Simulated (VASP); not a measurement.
# SiSeS: single point with PBE+D3(BJ)

System: SiSeS, a slab with vacuum.

```xyz
3
Lattice="3.3719 0.0000 0.0000 -1.6860 2.9202 0.0000 0.0000 0.0000 19.7630" Properties=species:S:1:pos:R:3 pbc="T T T"
Si    0.0000    0.0000    9.9576
S     0.0000    1.9468   11.2630
Se    1.6860    0.9734    8.5000
```

| Item | Value |
| --- | --- |
| Program | VASP 6.6.1 |
| Task | single point |
| Functional | PBE |
| Dispersion | D3(BJ) |
| Potentials or basis | VASP PAW PBE potentials, release 64 (Si, S, Se) |
| Cutoff | 400 eV |
| k mesh | 36 × 36 × 1 |
| Occupations | gaussian, width 0.05 eV |
| Spin | no spin polarisation |
| Dipole correction | yes |
| Further INCAR settings | ALGO = Normal; EDIFF = 1e-06; NBANDS = 15; NELMDL = -8 |

```
Largest force              : 0.055 eV/Å
Band gap on the k mesh     : 0.63 eV (least direct gap 1.42 eV)
Dispersion energy per atom : -0.266 eV
```

Forces on the atoms (eV/Å):
```
Si   0.000  0.000  0.055
S    0.000  0.000 -0.030
Se   0.000  0.000 -0.025
```

Levels at points of the mesh, in eV from the valence-band top:
| k point | band 5 | band 6 | band 7 | band 8 | band 9 | band 10 | band 11 | band 12 |
| --- | --- | --- | --- | --- | --- | --- | --- | --- |
| (0.00, 0.00, 0.00) | -1.25 | -1.25 | -0.03 | -0.03 | 2.76 | 3.97 | 4.55 | 4.55 |
| (0.50, 0.00, 0.00) | -3.31 | -3.06 | -1.45 | -0.80 | 0.63 | 4.32 | 4.88 | 5.72 |

It took 5.6 min on 1 thread of Intel(R) Xeon(R) Platinum 8375C CPU @ 2.90GHz (Ice Lake), with other jobs on the host, peak memory 0.46 GiB.
